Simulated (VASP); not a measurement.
# Zr7As16 (a cell with a defect) in VASP: single point with LDA

Aim: the single point of Zr7As16 (a cell with a defect) with LDA.

Everything below comes from runs of VASP 6.6.1. Logs are shortened: lines on timing, memory, paths and dates and some standing lists are left out, and cuts for length are marked.

**1. The cell of the first run**

The cell holds a defect, 23 atoms: a = 6.859 Å, b = 9.103 Å, c = 7.440 Å, α = 90.00°, β = 90.00°, γ = 90.00°.

**2. Single point, LDA**

Contents of INCAR:

```
SYSTEM = Zr7As16
  ALGO = Normal
  EDIFF = 1E-6
  ENCUT = 400
  GGA_COMPAT = .FALSE.
  ISIF = 2
  ISMEAR = 0
  LASPH = .TRUE.
  LCHARG = .FALSE.
  LREAL = .FALSE.
  LWAVE = .FALSE.
  NBANDS = 99
  NELM = 120
  PREC = Accurate
  SIGMA = 0.1
```

Contents of KPOINTS:

```
k-points
0
G
  2 2 2
  0 0 0
```

Contents of POSCAR:

```
Zr7As16
1.0
    6.8585007500      0.0000000000      0.0000000000
    0.0000000000      9.1033210200      0.0000000000
    0.0000000000      0.0000000000      7.4403791400
Zr As
7 16
Direct
    0.2488762577      0.8347585440      0.1289875129
    0.7771761197      0.1622499082      0.3742396654
    0.6822620818      0.7493321377     -0.1256478981
    0.2683517969      0.3327508712      0.3743752768
    0.2491817180      0.8347473393      0.6193418256
    0.7707614525      0.1662175811      0.8742188909
    0.2639251734      0.3289522575      0.8743081337
    0.0872311635      0.1381755073      0.1284293424
    0.9411085943      0.8684254881      0.3740457237
    0.5664573267      0.3292407236      0.1235564724
    0.3892694770      0.6334090589      0.3741625188
    0.1034766964      0.5391939919      0.1353487478
    0.8583671876      0.4613038462      0.3743785024
    0.6495444358      0.9427283715      0.1396279652
    0.3904248315      0.0379044086      0.3739316166
    0.0875700130      0.1381009191      0.6201154421
    0.9874435021      0.9097895133      0.8737487536
    0.5663425786      0.3291673438      0.6250559162
    0.3551324245      0.6234495068      0.8743608192
    0.1035921736      0.5392646254      0.6134118859
    0.8635400383      0.4679570226      0.8744067846
    0.6483026192      0.9434922685      0.6094399109
    0.4083962519      0.0331198910      0.8742131117
```

Potentials or basis: VASP PAW LDA potentials, release 64 (Zr_sv, As).

On the command line:

```bash
$ cat potpaw_LDA.64/Zr_sv/POTCAR potpaw_LDA.64/As/POTCAR > POTCAR
$ mpirun -np 1 vasp_std > vasp.out
```

OUTCAR:

```text
SYSTEM = Zr7As16
   EDIFF = 1E-6
   ENCUT = 400
   ISIF = 2
   ISMEAR = 0
   LASPH = .TRUE.
   LREAL = .FALSE.
   NELM = 120
   PREC = Accurate

 ion  position               nearest neighbor table
   1  0.249  0.835  0.129-  17 2.70  11 2.76  15 2.77  19 2.80   9 2.81  23 2.84  12 2.87  14 2.92
                             8 2.98   3 3.61   5 3.65   5 3.79
   2  0.777  0.162  0.374-  13 2.78  14 2.79  22 2.79  10 2.81  18 2.81   8 2.81  16 2.82  15 2.88
                             9 2.90   4 3.71   6 3.72   6 3.72   4 3.82
   3  0.682  0.749  0.874-  19 2.52  17 2.55  14 2.65  22 2.66  21 2.85  23 3.19   5 3.61   1 3.61
                             6 3.84
   4  0.268  0.333  0.374-  18 2.77  10 2.77  15 2.81  12 2.82  20 2.82  16 2.83   8 2.83  11 2.86
                            13 3.05   2 3.71   7 3.72   7 3.72   2 3.82
   5  0.249  0.835  0.619-  17 2.70  11 2.76  15 2.77  19 2.80   9 2.81  23 2.84  20 2.87  22 2.91
                            16 2.98   3 3.61   1 3.65   1 3.79
   6  0.771  0.166  0.874-  18 2.76  10 2.76  23 2.76  17 2.77  21 2.82   8 2.89  16 2.89  22 2.95
                            14 2.95   7 3.69   2 3.72   2 3.72   7 3.78   3 3.84
   7  0.264  0.329  0.874-  19 2.75  18 2.78  10 2.78  16 2.84   8 2.84  23 2.87  20 2.94  12 2.94
                            21 3.02   6 3.69   4 3.72   4 3.72   6 3.78
   8  0.087  0.138  0.128-   2 2.81   4 2.83   7 2.84   6 2.89  17 2.90  15 2.91   1 2.98
   9  0.941  0.868  0.374-  14 2.74  22 2.75   1 2.81   5 2.81   2 2.90
  10  0.566  0.329  0.124-   6 2.76   4 2.77   7 2.78   2 2.81
  11  0.389  0.633  0.374-   5 2.76   1 2.76  12 2.78  20 2.78   4 2.86
  12  0.103  0.539  0.135-  13 2.55  21 2.63  19 2.71  11 2.78   4 2.82   1 2.87   7 2.94
  13  0.858  0.461  0.374-  12 2.55  20 2.55   2 2.78   4 3.05
  14  0.650  0.943  0.140-  15 2.64   3 2.65  23 2.70   9 2.74   2 2.79   1 2.92   6 2.95
  15  0.390  0.038  0.374-  22 2.63  14 2.64   1 2.77   5 2.77   4 2.81   2 2.88   8 2.91  16 2.92

  16  0.088  0.138  0.620-   2 2.82   4 2.83   7 2.84  17 2.89   6 2.89  15 2.92   5 2.98
  17  0.987  0.910  0.874-   3 2.55   5 2.70   1 2.70   6 2.77  16 2.89   8 2.90
  18  0.566  0.329  0.625-   6 2.76   4 2.77   7 2.78   2 2.81
  19  0.355  0.623  0.874-   3 2.52  20 2.71  12 2.71   7 2.75   1 2.80   5 2.80
  20  0.104  0.539  0.613-  13 2.55  21 2.63  19 2.71  11 2.78   4 2.82   5 2.87   7 2.94
  21  0.864  0.468  0.874-  12 2.63  20 2.63   6 2.82   3 2.85   7 3.02
  22  0.648  0.943  0.609-  15 2.63   3 2.66  23 2.69   9 2.75   2 2.79   5 2.91   6 2.95
  23  0.408  0.033  0.874-  22 2.69  14 2.70   6 2.76   5 2.84   1 2.84   7 2.87   3 3.19

  LATTYP: Found a simple orthorhombic cell.
 ALAT       =     6.8585007500
 B/A-ratio  =     1.0848404646
 C/A-ratio  =     1.3273048078

  Lattice vectors:

 A1 = (  -6.8585007500,   0.0000000000,   0.0000000000)
 A2 = (   0.0000000000,   0.0000000000,   7.4403791400)
 A3 = (   0.0000000000,   9.1033210200,   0.0000000000)

Analysis of symmetry for initial positions (statically):
=====================================================================
 Subroutine PRICEL returns:
 Original cell was already a primitive cell.
[... 164 lines left out ...]
   IALGO  =     38    algorithm
   IMIX   =      4    mixing-type and parameters
     AMIX     =   0.40;   BMIX     =  1.00
     AMIX_MAG =   1.60;   BMIX_MAG =  1.00
  volume/ion in A,a.u.               =      20.20       136.30
  Fermi-wavevector in a.u.,A,eV,Ry     =   1.157039  2.186487 18.214660  1.338740
  Thomas-Fermi vector in A             =   2.293654
   LORBIT       =      0    0 simple, 1 ext, 2 COOP (PROOUT), +10 PAW based schemes
   GGA     = CA    functional components
   LHFCALC =     F    Hartree Fock is set to
   AEXX    =    0.0000 exact exchange contribution
   IVDW    =     0    specifies the selected vdW correction
   LEPSILON=     F    determine dielectric tensor
   LRPA    =     F    only Hartree local field effects (RPA)
 non-spin polarized calculation
 Gauss-broadening in eV      SIGMA  =   0.10
  energy-cutoff  :      400.00
  volume of cell :      464.54
 maximum number of plane-waves:      8480
 NGX is ok and might be reduce to    48

 number of electron     164.0000002 magnetization

 Free energy of the ion-electron system (eV)
  ---------------------------------------------------
  ext. energy  EPLUGINS =         0.00000000
  ---------------------------------------------------
  free energy    TOTEN  =      -165.85385572 eV

  energy without entropy =     -165.82419091  energy(sigma->0) =     -165.83902332

 E-fermi :   7.1534     XC(G=0): -10.8887

 val. band max:        7.0229814121   @ k =   0.0000   0.0000   0.5000
 cond. band min:       7.1894886311   @ k =   0.5000   0.0000   0.5000
 fundamental gap:      0.1665072190
 Fermi energy:         7.1534316783

 k-point     1 :       0.0000    0.0000    0.0000
  band No.  band energies     occupation
      1     -42.0726      2.00000
      2     -41.7819      2.00000
      3     -41.7372      2.00000
      4     -41.6743      2.00000
      5     -41.6403      2.00000
      6     -41.5620      2.00000
[... 765 lines left out ...]
     93       9.0407      0.00000
     94       9.0568      0.00000
 [bands above 94 left out]

------------------------ aborting loop because EDIFF is reached ----------------------------------------

  FORCE on cell =-STRESS in cart. coord.  units (eV):
  Direction    XX          YY          ZZ          XY          YZ          ZX
  --------------------------------------------------------------------------------------
  -------------------------------------------------------------------------------------
  Total       -5.3889095    -10.9915592    -14.5434555      9.3192879      0.0084168     -0.0097567
  in kB      -18.5860610    -37.9093004    -50.1596012     32.1417261      0.0290290     -0.0336504
  external PRESSURE =     -35.5516542 kB  Pullay stress =       0.0000000 kB

 VOLUME and BASIS-vectors are now :
 -----------------------------------------------------------------------------
  energy-cutoff  :      400.00
  volume of cell :      464.54
      direct lattice vectors                 reciprocal lattice vectors
     6.858500750  0.000000000  0.000000000     0.145804460  0.000000000  0.000000000
     0.000000000  9.103321020  0.000000000     0.000000000  0.109850020  0.000000000
     0.000000000  0.000000000  7.440379140     0.000000000  0.000000000  0.134401753

 POSITION                                       TOTAL-FORCE (eV/Angst)
 -----------------------------------------------------------------------------------
      1.70692      7.59908      0.95972         0.000143     -0.018378     -0.005257
      5.33026      1.47701      2.78448         0.003580      0.007932      0.002960
      4.67929      6.82141      6.50551        -0.005702     -0.024559     -0.002989
      1.84049      3.02914      2.78549        -0.011912      0.020863     -0.007341
      1.70901      7.59897      4.60814        -0.013952     -0.020630      0.006983
      5.28627      1.51313      6.50452         0.023621     -0.018770      0.005892
[... 15 lines left out ...]
      4.44638      8.58891      4.53446         0.054267     -0.001469     -0.022164
      2.80099      0.30150      6.50448        -0.031316      0.012973      0.004615
 -----------------------------------------------------------------------------------
    total drift:                                0.000536      0.000225      0.000220

  FREE ENERGIE OF THE ION-ELECTRON SYSTEM (eV)
  ---------------------------------------------------
  free  energy   TOTEN  =      -165.8538557218 eV

  energy  without entropy=     -165.8241909108  energy(sigma->0) =     -165.83902332
```

Run time: 7.5 min. Hardware: 1 thread of Oxide Virtual Turin-like, shared host; peak memory 0.36 GiB.

Results:

```
Free energy            : -165.8539 eV
Pressure               : -3.6 GPa
Largest force          : 0.059 eV/Å
Band gap on the k mesh : zero (bands 82 and 83 overlap by 0.49 eV)
```

Forces in eV/Å, atoms in the order of the input:
```
Zr   0.000 -0.018 -0.005
Zr   0.004  0.008  0.003
Zr  -0.006 -0.025 -0.003
Zr  -0.012  0.021 -0.007
Zr  -0.014 -0.021  0.007
Zr   0.024 -0.019  0.006
Zr  -0.028  0.012  0.000
As   0.016  0.011 -0.005
As  -0.029 -0.020  0.002
As   0.014  0.015 -0.008
As   0.049  0.001  0.002
As   0.005  0.007 -0.016
As  -0.037  0.008  0.001
As   0.035  0.017  0.027
As  -0.032  0.011 -0.007
As  -0.001  0.008  0.006
As  -0.009 -0.024  0.001
As   0.015  0.022  0.007
As   0.005 -0.024 -0.003
As   0.003  0.002  0.014
As  -0.026 -0.005 -0.004
As   0.054 -0.001 -0.022
As  -0.031  0.013  0.005
```

Stress tensor (GPa, compression positive):
```
-1.86  3.21  0.00
 3.21 -3.79  0.00
 0.00  0.00 -5.02
```

Levels at points of the mesh, in eV from the Fermi level:
| k point | band 79 | band 80 | band 81 | band 82 | band 83 | band 84 | band 85 | band 86 |
| --- | --- | --- | --- | --- | --- | --- | --- | --- |
| (0.00, 0.00, 0.00) | -0.70 | -0.64 | -0.61 | -0.43 | -0.42 | 0.33 | 0.52 | 0.57 |
| (0.50, 0.00, 0.00) | -0.43 | -0.39 | -0.32 | 0.04 | 0.26 | 0.30 | 0.41 | 0.74 |
| (0.00, 0.50, 0.00) | -0.75 | -0.53 | -0.31 | -0.25 | 0.09 | 0.26 | 0.39 | 0.58 |
| (0.50, 0.50, 0.00) | -0.62 | -0.59 | -0.56 | -0.18 | 0.07 | 0.17 | 0.53 | 0.67 |
| (0.00, 0.00, 0.50) | -0.40 | -0.38 | -0.13 | 0.07 | 0.19 | 0.23 | 0.64 | 0.76 |
| (0.50, 0.00, 0.50) | -1.08 | -0.95 | -0.47 | 0.04 | 0.12 | 0.37 | 0.64 | 0.82 |
| (0.00, 0.50, 0.50) | -0.55 | -0.39 | -0.22 | -0.14 | 0.19 | 0.44 | 0.64 | 0.65 |
| (0.50, 0.50, 0.50) | -0.74 | -0.58 | -0.40 | -0.32 | -0.17 | 0.26 | 0.96 | 1.18 |

Caveat: the k points lie up to 0.46 Å⁻¹ apart.

The gap in the log of VASP goes by the Fermi energy; the results here count the filled bands.